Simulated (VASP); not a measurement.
The system is GaN.

```xyz
2
Lattice="0.0000 2.1085 2.1085 2.1085 0.0000 2.1085 2.1085 2.1085 0.0000" Properties=species:S:1:pos:R:3 pbc="T T T"
Ga    2.1085    2.1085    2.1085
N     0.0000    0.0000    0.0000
```

Base run:

* Program: VASP 6.6.1
* Functional: PBEsol
* Potentials or basis: VASP PAW PBE potentials, release 64 (Ga_d, N)
* Cutoff: 520 eV
* k mesh: 8 × 8 × 8
* Occupations: gaussian, width 0.01 eV
* Spin: no spin polarisation

Its results: band gap on the k mesh 0.57 eV (least direct gap 2.84 eV); pressure 0.9 GPa.

Q: The run is repeated on the same cell with these changes: functional from PBEsol to HSE06; k mesh from 8 × 8 × 8 to 6 × 6 × 6. What comes out?

A: Band gap on the k mesh 1.89 eV (least direct gap 4.16 eV); pressure -0.5 GPa.

Several settings changed at once.

Caveats: some runs use coarse meshes; the PAW data sets were made with another functional, which shifts forces and pressure a little.

A k mesh can miss the band edges.

Wall time of the runs with 2 atoms in the input: PBEsol single point, 7.7 s; HSE06 single point, 31 min. They ran on one MPI rank of Intel Xeon Platinum 8259CL (Skylake/Cascade Lake). Launch command: `mpirun -np 1 vasp_std > vasp.out`. This isn't a like-for-like benchmark. The hosts were shared with other jobs.
